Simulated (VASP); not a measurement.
Fe:

```
CELL_PARAMETERS angstrom
-1.34982 1.34982 1.34982
1.34982 -1.34982 1.34982
1.34982 1.34982 -1.34982
ATOMIC_POSITIONS crystal
Fe 0.00000 0.00000 0.00000
```

Base run:

```yaml
Program: VASP 6.6.1
Functional: LDA
Potentials_or_basis: VASP PAW LDA potentials, release 64 (Fe)
Cutoff: 520 eV
k_mesh: 27 × 27 × 27
Occupations: fermi-dirac, width 0.1 eV
Spin: no spin polarisation
```

Its results: band gap on the k mesh zero (band 4 reaches 8.48 eV, above the bottom of band 5 at 6.19 eV); pressure -0.2 GPa.

Question: After a change of settings the same cell gave: band gap on the k mesh zero (band 4 reaches 7.35 eV, above the bottom of band 5 at 7.12 eV); pressure 21.5 GPa. Which change was it?
A. k mesh from 27 × 27 × 27 to 4 × 4 × 4; further incar settings from ALGO = Normal; EDIFF = 1e-06; NBANDS = 10 to ALGO = Normal; EDIFF = 1e-07; NBANDS = 10
B. k mesh from 27 × 27 × 27 to 3 × 3 × 3
C. k mesh from 27 × 27 × 27 to 17 × 17 × 17; further incar settings from ALGO = Normal; EDIFF = 1e-06; NBANDS = 10 to ALGO = Normal; EDIFF = 1e-07; NBANDS = 10
D. k mesh from 27 × 27 × 27 to 24 × 24 × 24

Answer: B.

Caveats: some runs use coarse meshes; the run has no spin polarisation.

Time and hardware: 14 timed runs behind this (LDA single point) took 1.2 to 36 s of wall time each (median 6.8 s), on one MPI rank of various AMD EPYC and Intel Xeon processors. Launch command: `mpirun -np 1 vasp_std > vasp.out`. The hosts were shared, so the times are rough.
